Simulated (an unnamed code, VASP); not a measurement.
Ir: VASP beside the unnamed code

Contents of INCAR:

```
SYSTEM = Ir
PREC = Accurate
ENCUT = 420
EDIFF = 1E-6
ISMEAR = -1
SIGMA = 0.1
LREAL = .FALSE.
LASPH = .TRUE.
NELM = 120
ALGO = Normal
ISIF = 2
LWAVE = .FALSE.
LCHARG = .FALSE.
LDIPOL = .TRUE.
IDIPOL = 3
DIPOL = 0.5 0.5 0.500
NBANDS = 50
GGA_COMPAT = .FALSE.
NELMDL = -8
```

KPOINTS

```
Automatic mesh
0
G
  15 11 1
  0 0 0
```

The input POSCAR:

```
Ir
1.0
    2.6956178604      0.0000000000      0.0000000000
    0.0000000000      3.8121793371      0.0000000000
    0.0000000000      0.0000000000     18.1238000000
Ir
5
Direct
    0.0000000000      0.0000000000      0.3586453453
    0.5000000000      0.5000000000      0.4217949187
    0.0000000000      0.0000000000      0.4999999996
    0.5000000000      0.5000000000      0.5782050836
    0.0000000000      0.0000000000      0.6413546547
```

Input for the unnamed code:

```yaml
crystal:
  lattice:
    - [2.6956178604, 0.0, 0.0]
    - [0.0, 3.8121793371, 0.0]
    - [0.0, 0.0, 18.1238]
  atoms:
    - { symbol: Ir, position: [0.0, 0.0, 0.3586453453] }
    - { symbol: Ir, position: [0.5, 0.5, 0.4217949187] }
    - { symbol: Ir, position: [0.0, 0.0, 0.4999999996] }
    - { symbol: Ir, position: [0.5, 0.5, 0.5782050836] }
    - { symbol: Ir, position: [0.0, 0.0, 0.6413546547] }
kpoints:
  mp_grid: { grid: [15, 11, 1] }
scf:
  occupations: { method: fermi_dirac, width: 0.1 }
hamiltonian:
  xc: lda
  pseudopotentials: { kind: paw }
output:
  forces: true
  stress: true
  eigenvalues: true
efield:
  axis: 3
  amplitude: 0
  dipole_correction: true
```

Alike in both runs: task single point; functional LDA; k mesh 15 × 11 × 1; occupations fermi-dirac, width 0.1 eV; no spin polarisation.

```csv
,VASP,unnamed code
version,VASP 6.6.1,unnamed code
potentials or method,"VASP PAW LDA potentials, release 64 (Ir_sv_GW)","PAW with the unnamed code's default frozen-core files, scalar-relativistic"
plane-wave cutoff (eV),420,420
valence electrons in the cell,85,85
```

VASP gave:

- rms of the force components (eV/Å): 0.044

**Question.** What did the unnamed code give for the same quantities?

**Answer.** rms of the force components (eV/Å): 0.001.

LDA's correlation is that of Perdew and Zunger in VASP and of Perdew and Wang (1992) in the unnamed code. Atom by atom the forces differ by 0.044 eV/Å (rms over components).

Neither program's run includes spin-orbit coupling.

Cost of the runs:

|  | VASP | unnamed code |
| --- | --- | --- |
| wall time | not given | 14 s |
| run on | 1 core | 2 threads |
| processor | Intel Xeon Platinum 8488C (Sapphire Rapids) | Intel Xeon Platinum 8488C (Sapphire Rapids) |
| launch command | `mpirun -np 1 vasp_std > vasp.out` | `dft run input.yaml --threads 2 --pin off --max-ram 4096MiB --backend cpu --events-out ev --progress --plain --runs-dir out` |

Each time is that of a single run on a host shared with other jobs, which can slow it. A run may also have computed things that aren't shown. The unnamed code was a development build.
